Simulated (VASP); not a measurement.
# HfSi (rocksalt type) (Fm-3m) in VASP: single point with PBE

Aim: the single point of HfSi (rocksalt type) with PBE.

Program: VASP 6.6.1. These are calculated values, not measurements. Logs are shortened: lines on timing, memory, paths and dates and some standing lists are left out, and cuts for length are marked.

### 1 The cell of the first run

Symmetry: Fm-3m, No. 225, cubic system. The conventional cell has a = 5.059 Å, b = 5.059 Å, c = 5.059 Å, α = 90.00°, β = 90.00°, γ = 90.00°. Hf (site symmetry m-3m) has 6 Si at 2.53 Å within 3.3 Å. Within 3.3 Å of Si (site symmetry m-3m) lie 6 Hf at 2.53 Å.

### 2 Single point, PBE (16.19 Å³/atom)

Input file INCAR:

```
SYSTEM = HfSi
  PREC = Accurate
  ENCUT = 500
  EDIFF = 1E-6
  ISMEAR = -1
  SIGMA = 0.05
  LREAL = .FALSE.
  LASPH = .TRUE.
  NELM = 120
  ALGO = Normal
  ISIF = 2
  LWAVE = .FALSE.
  LCHARG = .FALSE.
  GGA = PE
  NBANDS = 14
  GGA_COMPAT = .FALSE.
```

Input file KPOINTS:

```
regular mesh
0
G
  13 13 13
  0 0 0
```

Input file POSCAR:

```
HfSi
1.0
    0.0000000000      2.5297148304      2.5297148304
    2.5297148304      0.0000000000      2.5297148304
    2.5297148304      2.5297148304      0.0000000000
Hf Si
1 1
Direct
    0.0000000000      0.0000000000      0.0000000000
    0.5000000000      0.5000000000      0.5000000000
```

Potentials or basis: VASP PAW PBE potentials, release 64 (Hf_pv, Si).

Run with:

```
$ cat potpaw_PBE.64/Hf_pv/POTCAR potpaw_PBE.64/Si/POTCAR > POTCAR
$ mpirun -np 1 vasp_std > vasp.out
```

OUTCAR:

```text
SYSTEM = HfSi
   PREC = Accurate
   ENCUT = 500
   EDIFF = 1E-6
   ISMEAR = -1
   LREAL = .FALSE.
   LASPH = .TRUE.
   NELM = 120
   ISIF = 2
   GGA = PE

 ion  position               nearest neighbor table
   1  0.000  0.000  0.000-   2 2.53   2 2.53   2 2.53   2 2.53   2 2.53   2 2.53
   2  0.500  0.500  0.500-   1 2.53   1 2.53   1 2.53   1 2.53   1 2.53   1 2.53

  LATTYP: Found a face centered cubic cell.
 ALAT       =     5.0594296608

  Lattice vectors:

 A1 = (   0.0000000000,   2.5297148304,   2.5297148304)
 A2 = (   2.5297148304,   0.0000000000,   2.5297148304)
 A3 = (   2.5297148304,   2.5297148304,   0.0000000000)

Analysis of symmetry for initial positions (statically):
=====================================================================
 Subroutine PRICEL returns:
 Original cell was already a primitive cell.

 Routine SETGRP: Setting up the symmetry group for a
 face centered cubic supercell.

 Subroutine GETGRP returns: Found 48 space group operations
 (whereof 48 operations were pure point group operations)
 out of a pool of 48 trial point group operations.

The static configuration has the point symmetry O_h .

Analysis of symmetry for dynamics (positions and initial velocities):
=====================================================================
 Subroutine PRICEL returns:
 Original cell was already a primitive cell.

 Routine SETGRP: Setting up the symmetry group for a
 face centered cubic supercell.

 Subroutine GETGRP returns: Found 48 space group operations
 (whereof 48 operations were pure point group operations)
 out of a pool of 48 trial point group operations.

The dynamic configuration has the point symmetry O_h .

 Subroutine INISYM returns: Found 48 space group operations
 (whereof 48 operations are pure point group operations),
 and found     1 'primitive' translations

----------------------------------------------------------------------------------------

                                     Primitive cell

  volume of cell :      32.3776

  direct lattice vectors                    reciprocal lattice vectors
     0.000000000  2.529714830  2.529714830    -0.197650737  0.197650737  0.197650737
     2.529714830  0.000000000  2.529714830     0.197650737 -0.197650737  0.197650737
     2.529714830  2.529714830  0.000000000     0.197650737  0.197650737 -0.197650737

  length of vectors
     3.577557022  3.577557022  3.577557022     0.342341118  0.342341118  0.342341118

  position of ions in fractional coordinates (direct lattice)
     0.000000000  0.000000000  0.000000000
     0.500000000  0.500000000  0.500000000

  ion indices of the primitive-cell ions
   primitive index   ion index
                 1           1
                 2           2

----------------------------------------------------------------------------------------

 KPOINTS: regular mesh

Automatic generation of k-mesh.
 Grid dimensions read from file:
 generate k-points for:   13   13   13

 Generating k-lattice:

  Cartesian coordinates                     Fractional coordinates (reciprocal lattice)
    -0.015203903  0.015203903  0.015203903     0.076923077  0.000000000  0.000000000
     0.015203903 -0.015203903  0.015203903     0.000000000  0.076923077  0.000000000
     0.015203903  0.015203903 -0.015203903     0.000000000  0.000000000  0.076923077

  Length of vectors
     0.026333932  0.026333932  0.026333932

  Shift w.r.t. Gamma in fractional coordinates (k-lattice)
     0.000000000  0.000000000  0.000000000

 Subroutine IBZKPT returns following result:
 ===========================================

 Found     84 irreducible k-points:

 Following reciprocal coordinates:
            Coordinates               Weight
  0.000000  0.000000  0.000000      1.000000
  0.076923  0.000000  0.000000      8.000000
  0.153846  0.000000  0.000000      8.000000
  0.230769  0.000000  0.000000      8.000000
  0.307692  0.000000  0.000000      8.000000
  0.384615  0.000000  0.000000      8.000000
[... 16 lines left out ...]
  0.384615  0.153846  0.000000     24.000000
  0.461538  0.153846  0.000000     24.000000
 [... further k-points ...]
   k-points           NKPTS =     84   k-points in BZ     NKDIM =     84   number of bands    NBANDS=     14
   number of dos      NEDOS =    301   number of ions     NIONS =      2
   total plane-waves  NPLWV =  21952
   dimension x,y,z NGX =    28 NGY =   28 NGZ =   28
   dimension x,y,z NGXF=    56 NGYF=   56 NGZF=   56
   ions per type =               1   1
   NGX,Y,Z   is equivalent  to a cutoff of  13.01, 13.01, 13.01 a.u.
   NGXF,Y,Z  is equivalent  to a cutoff of  26.02, 26.02, 26.02 a.u.
 SYSTEM =  HfSi
   PREC   = accura    normal or accurate (medium, high low for compatibility)
   ISTART =      0    job   : 0-new  1-cont  2-samecut
   ICHARG =      2    charge: 1-file 2-atom 10-const
   ISPIN  =      1    spin polarized calculation?
   LNONCOLLINEAR =      F non collinear calculations
   LSORBIT =      F    spin-orbit coupling
   LASPH  =      T    aspherical Exc in radial PAW
   ENCUT  =  500.0 eV  36.75 Ry    6.06 a.u.   6.52  6.52  6.52*2*pi/ulx,y,z
   NELM   =    120;   NELMIN=  2; NELMDL= -5     # of ELM steps
   EDIFF  = 0.1E-05   stopping-criterion for ELM
   LREAL  =      F    real-space projection
   EDIFFG = 0.1E-04   stopping-criterion for IOM
   NSW    =      0    number of steps for IOM
   IBRION =     -1    ionic relax: 0-MD 1-quasi-New 2-CG
   NFREE  =      0    steps in history (QN), initial steepest desc. (CG)
   ISIF   =      2    stress and relaxation
   ISYM   =      2    0-nonsym 1-usesym 2-fastsym
   POTIM  = 0.5000    time-step for ionic-motion
   TEBEG  =    0.0;   TEEND  =   0.0 temperature during run
   PSTRESS=    0.0 pullay stress
   NELECT =      14.0000    total number of electrons
   NUPDOWN=      -1.0000    fix difference up-down
   EMIN   =  10.00;   EMAX   =-10.00  energy-range for DOS
   EFERMI =   0.00;   METHOD = LEGACY
   ISMEAR =    -1;   SIGMA  =   0.05  broadening in eV -4-tet -1-fermi 0-gaus
   EFERMI_NEDOS =   21; number of points for ismear=-14 and -15
   IALGO  =     38    algorithm
   IMIX   =      4    mixing-type and parameters
     AMIX     =   0.40;   BMIX     =  1.00
     AMIX_MAG =   1.60;   BMIX_MAG =  1.00
  volume/ion in A,a.u.               =      16.19       109.25
  Fermi-wavevector in a.u.,A,eV,Ry     =   1.237949  2.339384 20.851156  1.532517
  Thomas-Fermi vector in A             =   2.372494
   LORBIT       =      0    0 simple, 1 ext, 2 COOP (PROOUT), +10 PAW based schemes
   GGA     = PE    functional components
   LHFCALC =     F    Hartree Fock is set to
   AEXX    =    0.0000 exact exchange contribution
   IVDW    =     0    specifies the selected vdW correction
   LEPSILON=     F    determine dielectric tensor
   LRPA    =     F    only Hartree local field effects (RPA)
 non-spin polarized calculation
  energy-cutoff  :      500.00
  volume of cell :       32.38
 maximum number of plane-waves:       869
 NGX is ok and might be reduce to    28
   NGX = 13   NGY = 13   NGZ = 13

 number of electron      14.0000000 magnetization

 Free energy of the ion-electron system (eV)
  ---------------------------------------------------
  ext. energy  EPLUGINS =         0.00000000
  ---------------------------------------------------
  free energy    TOTEN  =       -16.01401418 eV

  energy without entropy =      -16.00988247  energy(sigma->0) =      -16.01194833

 E-fermi :   7.5930     XC(G=0): -11.7304

 val. band max:        7.5493127639   @ k =   0.3077   0.3077   0.0000
 cond. band min:       7.6051838158   @ k =   0.4615   0.3846   0.0000
 fundamental gap:      0.0558710519
 Fermi energy:         7.5930290425

 k-point     1 :       0.0000    0.0000    0.0000
  band No.  band energies     occupation
      1     -22.4660      2.00000
      2     -22.4660      2.00000
      3     -22.4660      2.00000
      4      -3.5820      2.00000
      5       7.5319      1.54494
      6       7.5319      1.54494
      7       7.5319      1.54493
      8       8.5173      0.00000
      9       8.5173      0.00000
     10      10.5246      0.00000
     11      10.5246      0.00000
     12      10.5246      0.00000
     13      16.0959      0.00000
     14      17.6918      0.00000

 k-point     2 :       0.0769    0.0000    0.0000
  band No.  band energies     occupation
      1     -22.4850      2.00000
      2     -22.4682      2.00000
      3     -22.4682      2.00000
      4      -3.4472      2.00000
      5       7.1801      1.99948
      6       7.5075      1.69386
      7       7.5075      1.69386
      8       8.1723      0.00002
      9       8.1723      0.00002
     10      10.4955      0.00000
     11      11.1806      0.00000
     12      11.1806      0.00000
     13      16.4362      0.00000
     14      18.0710      0.00000

 k-point     3 :       0.1538    0.0000    0.0000
  band No.  band energies     occupation
      1     -22.5374      2.00000
      2     -22.4746      2.00000
      3     -22.4746      2.00000
      4      -3.0519      2.00000
      5       6.3132      2.00000
      6       6.9774      1.99999
      7       6.9774      1.99999
      8       8.2600      0.00000
      9       8.2600      0.00000
     10      10.4162      0.00000
     11      12.4696      0.00000
     12      12.4696      0.00000
     13      17.3223      0.00000
     14      18.8446      0.00000
[... 324 lines left out ...]
 k-point    23 :       0.3846    0.1538    0.0000
  band No.  band energies     occupation
      1     -22.7010      2.00000
      2     -22.5243      2.00000
      3     -22.5202      2.00000
      4      -1.0569      2.00000
      5       3.5609      2.00000
      6       5.1735      2.00000
      7       6.0575      2.00000
      8       8.6988      0.00000
      9      10.6555      0.00000
     10      11.8175      0.00000
     11      14.0913      0.00000
     12      15.0628      0.00000
     13      16.5898      0.00000
     14      18.3565      0.00000

 k-point    24 :       0.4615    0.1538    0.0000
  band No.  band energies     occupation
      1     -22.7436      2.00000
      2     -22.5389      2.00000
      3     -22.5225      2.00000
      4      -0.2041      2.00000
      5       2.6471      2.00000
      6       4.9490      2.00000
      7       5.6546      2.00000
      8       9.4096      0.00000
      9      11.4028      0.00000
     10      11.9634      0.00000
     11      13.9967      0.00000
     12      14.2963      0.00000
     13      16.5758      0.00000
     14      18.6047      0.00000

 [... further k-points ...]

------------------------ aborting loop because EDIFF is reached ----------------------------------------

  FORCE on cell =-STRESS in cart. coord.  units (eV):
  Direction    XX          YY          ZZ          XY          YZ          ZX
  --------------------------------------------------------------------------------------
  -------------------------------------------------------------------------------------
  Total        5.6305560      5.6305560      5.6305560     -0.0000000      0.0000000     -0.0000000
  in kB      278.6231293    278.6231293    278.6231293     -0.0000000      0.0000000     -0.0000000
  external PRESSURE =     278.6231293 kB  Pullay stress =       0.0000000 kB

 VOLUME and BASIS-vectors are now :
 -----------------------------------------------------------------------------
  energy-cutoff  :      500.00
  volume of cell :       32.38
      direct lattice vectors                 reciprocal lattice vectors
     0.000000000  2.529714830  2.529714830    -0.197650737  0.197650737  0.197650737
     2.529714830  0.000000000  2.529714830     0.197650737 -0.197650737  0.197650737
     2.529714830  2.529714830  0.000000000     0.197650737  0.197650737 -0.197650737

 POSITION                                       TOTAL-FORCE (eV/Angst)
 -----------------------------------------------------------------------------------
      0.00000      0.00000      0.00000        -0.000000     -0.000000     -0.000000
      2.52971      2.52971      2.52971         0.000000      0.000000      0.000000
 -----------------------------------------------------------------------------------
    total drift:                               -0.000000      0.000000      0.000000

  FREE ENERGIE OF THE ION-ELECTRON SYSTEM (eV)
  ---------------------------------------------------
  free  energy   TOTEN  =       -16.0140141776 eV

  energy  without entropy=      -16.0098824734  energy(sigma->0) =      -16.01194833
```

It took 29 s on 1 thread of Intel Xeon 8481C, shared host; peak memory 0.18 GiB.

Results:

| Item | Value |
| --- | --- |
| Free energy | -16.0140 eV |
| Pressure | 27.9 GPa |
| Band gap on the k mesh | zero (bands 7 and 8 overlap by 0.70 eV) |

Caveat: the cell stands under pressure; spin-orbit coupling is left out, which moves the levels of the heavy elements.

The gap in the log of VASP goes by the Fermi energy; the results here count the filled bands.